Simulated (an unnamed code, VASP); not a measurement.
# One calculation of ScPt3, two programs

File INCAR:

```
  ALGO = Normal
  EDIFF = 1E-6
  ENCUT = 500
  GGA_COMPAT = F
  ISIF = 2
  ISMEAR = 0
  LASPH = T
  LCHARG = F
  LREAL = F
  LWAVE = F
  NBANDS = 28
  NELM = 120
  PREC = Accurate
  SIGMA = 0.1
```

Contents of KPOINTS:

```
k-points
0
Gamma
  6 6 6
```

The input POSCAR:

```
ScPt3
1.0
    3.9580000000      0.0000000000      0.0000000000
    0.0000000000      3.9580000000      0.0000000000
    0.0000000000      0.0000000000      3.9580000000
Sc Pt
1 3
Direct
    0.0000000000      0.0000000000      0.0000000000
    0.0000000000      0.5000000000      0.5000000000
    0.5000000000      0.0000000000      0.5000000000
    0.5000000000      0.5000000000      0.0000000000
```

Input for the unnamed code:

```yaml
crystal:
  lattice:
    a: 3.958
    b: 3.958
    c: 3.958
    alpha: 90.0
    beta: 90.0
    gamma: 90.0
  atoms:
    - { symbol: Sc, position: [0.0, 0.0, 0.0] }
    - { symbol: Pt, position: [0.0, 0.5, 0.5] }
    - { symbol: Pt, position: [0.5, 0.0, 0.5] }
    - { symbol: Pt, position: [0.5, 0.5, 0.0] }
basis:
  ecutwfc: 470.0
kpoints:
  mp_grid:
    grid: [6, 6, 6]
hamiltonian:
  xc: lda
scf:
  convergence:
    dr2_threshold: 1.0e-06
  mixing:
    algorithm: msr1
    preconditioner: kerker_dos
  occupations:
    method: gaussian
output:
  stress: true
```

Alike in both runs: task single point; functional LDA; k mesh 6 × 6 × 6; no spin polarisation.

|  | VASP | unnamed code |
| --- | --- | --- |
| version | VASP 6.6.1 | unnamed code |
| potentials or method | VASP PAW LDA potentials, release 64 (Sc_sv, Pt), cutoff 500 eV | plane waves, PAW |
| occupations | gaussian, width 0.1 eV | gaussian |
| valence electrons in the cell | 41 | 65 |

```csv
,VASP,unnamed code,unnamed code less VASP
pressure (GPa),-5.4,-6.3,-0.88
```

LDA's correlation is that of Perdew and Zunger in VASP and of Perdew and Wang (1992) in the unnamed code. VASP's potentials hold 41 valence electrons a cell and the unnamed code's 65, so a difference there can come from the potentials and not from the codes. The unnamed code's warnings: stress scf threshold loose.

Spin-orbit coupling is off throughout.
